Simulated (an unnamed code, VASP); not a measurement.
# YNb in VASP and in the unnamed code

```
Y Nb
1.0
     3.61141    0.00000    0.00000
     0.00000    3.61141    0.00000
     0.00000    0.00000    3.61141
Y Nb
1 1
Direct
  0.00000 0.00000 0.00000
  0.50000 0.50000 0.50000
```

Change from the starting cell: species swapped into the RbCl type (Pm-3m, No. 221).

Alike in both runs: functional PBE; k mesh 16 × 16 × 16; occupations gaussian, width 0.1 eV; no spin polarisation.

The unnamed code relaxed the structure, and its values are those at the end. VASP's run is a single point on that final structure, the one shown.

|  | VASP | unnamed code |
| --- | --- | --- |
| version | VASP 6.6.1 | unnamed code |
| potentials or method | VASP PAW PBE potentials, release 64 (Y_sv, Nb_sv) | scalar-relativistic, plane waves, PAW |
| plane-wave cutoff (eV) | 520 | 420 |
| valence electrons in the cell | 24 | 24 |

|  | VASP | unnamed code | unnamed code less VASP |
| --- | --- | --- | --- |
| gap on the k mesh at the Fermi level (eV) | none | none | - |
| pressure (GPa) | -0.2 | 0.0 | +0.20 |

A gap of «none» marks a metal or a gap that the smearing closes.

How long it took:

- unnamed code: 54 s of wall time on 1 thread of an Arm Neoverse N1, started by `dft run input.yaml --threads 1 --pin off --max-ram 2048MiB --backend cpu --events-out ev --progress --plain --runs-dir out`.

Each run was timed once on a host shared with other jobs, which can slow it. The unnamed code's time covers its whole relaxation, of 4 steps. The unnamed code was a development build. These times show the scale of the cost.
